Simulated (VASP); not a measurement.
Set up this calculation in VASP 6.6.1, as the native input.

| Property | Result |
| --- | --- |
| Task | single point |
| Functional | PBE |
| Potentials or basis | VASP PAW PBE potentials, release 64 (Si, Sn_d, B) |
| Cutoff | 520 eV |
| k mesh | 6 × 6 × 2 |
| Occupations | gaussian, width 0.2 eV |
| Spin | no spin polarisation |
| Dipole correction | no |
| Further INCAR settings | ALGO = Normal; EDIFF = 1e-06; NBANDS = 24 |

The structure of Si2SnB3 lies in POSCAR:

```
Si2SnB3
1.0
    3.4263900116      0.0000000000      0.0000000000
   -1.7131950058      2.9673407933      0.0000000000
    0.0000000000      0.0000000000      8.6797219452
Si Sn B
2 1 3
Direct
    0.3333333333      0.6666666667      0.3432205278
    0.6666666667      0.3333333333      0.6476430120
    0.0000000000      0.0000000000      0.0176415517
    0.0000000000      0.0000000000      0.2799848108
    0.6666666667      0.3333333333      0.8783554061
    0.3333333333      0.6666666667      0.5831546916
```

These files were run (other wordings do the same):

INCAR

```
  PREC = Accurate
  ENCUT = 520
  EDIFF = 1E-6
  ISMEAR = 0
  SIGMA = 0.2
  LREAL = False
  LASPH = True
  NELM = 80
  ALGO = Normal
  ISIF = 2
  LWAVE = False
  LCHARG = False
  GGA = PE
  NBANDS = 24
```

KPOINTS

```
Automatic mesh
0
Gamma
  6 6 2
```

Potentials or basis: VASP PAW PBE potentials, release 64 (Si, Sn_d, B).

Command:

```console
$ cat potpaw_PBE.64/Si/POTCAR potpaw_PBE.64/Sn_d/POTCAR potpaw_PBE.64/B/POTCAR > POTCAR
$ mpirun -np 1 vasp_std > vasp.out
```

Results of the run:

```yaml
Pressure: 0.2 GPa
Largest_force: 0.059 eV/Å
Band_gap_on_the_k_mesh: zero (an odd number of electrons rules out a gap without spin polarisation)
```

Caveat: the k points lie up to 0.36 Å⁻¹ apart, too coarse for converged energies and pressures of a metal; spin-orbit coupling is left out, which moves the levels of the heavy elements; an odd number of electrons without spin polarisation forces a metal; a magnetic or distorted state may lie lower.

It took 23 s on 1 thread of AMD EPYC 9R45 96-Core Processor (Zen 5), on a shared host, peak memory 0.19 GiB.
